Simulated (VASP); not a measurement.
HfO3, 8 atoms in the cell. It takes space group P2_1/m (No. 11, monoclinic). The conventional cell has a = 4.026 Å, b = 3.210 Å, c = 7.431 Å, α = 90.00°, β = 96.60°, γ = 90.00°. Hf (site symmetry m) has 8 O at 2.12 to 2.18 Å within 2.8 Å. Within 2.0 Å of O (site symmetry m) lie 1 O at 1.49 Å. Within 2.9 Å of O (site symmetry m) lie 4 Hf at 2.17 to 2.18 Å and 10 O at 2.66 to 2.86 Å. Within 2.0 Å of O (site symmetry m) lie 1 O at 1.49 Å. 

| Quantity | Value |
| --- | --- |
| Program | VASP 6.6.1 |
| Task | single point |
| Functional | PBEsol |
| Potentials or basis | VASP PAW PBE potentials, release 64 (Hf_pv, O) |
| Cutoff | 520 eV |
| k mesh | 6 × 8 × 4 |
| Occupations | gaussian, width 0.02 eV |
| Spin | no spin polarisation |
| Dipole correction | no |
| Further INCAR settings | ALGO = Normal; EDIFF = 1e-06; NBANDS = 38 |

Potentials or basis: VASP PAW PBE potentials, release 64 (Hf_pv, O).

Command:

```sh
$ cat potpaw_PBE.64/Hf_pv/POTCAR potpaw_PBE.64/O/POTCAR > POTCAR
$ mpirun -np 1 vasp_std > vasp.out
```

Hardware: 1 thread of Intel(R) Xeon(R) Platinum 8259CL CPU @ 2.50GHz (Skylake/Cascade Lake), with other jobs on the host.

Problem. How long does it take, and how much memory?

Solution. Run time: 5.6 min on 1 thread of Intel(R) Xeon(R) Platinum 8259CL CPU @ 2.50GHz (Skylake/Cascade Lake), on a shared host, peak memory 0.32 GiB. Counts: scf iterations 15, k points 70.
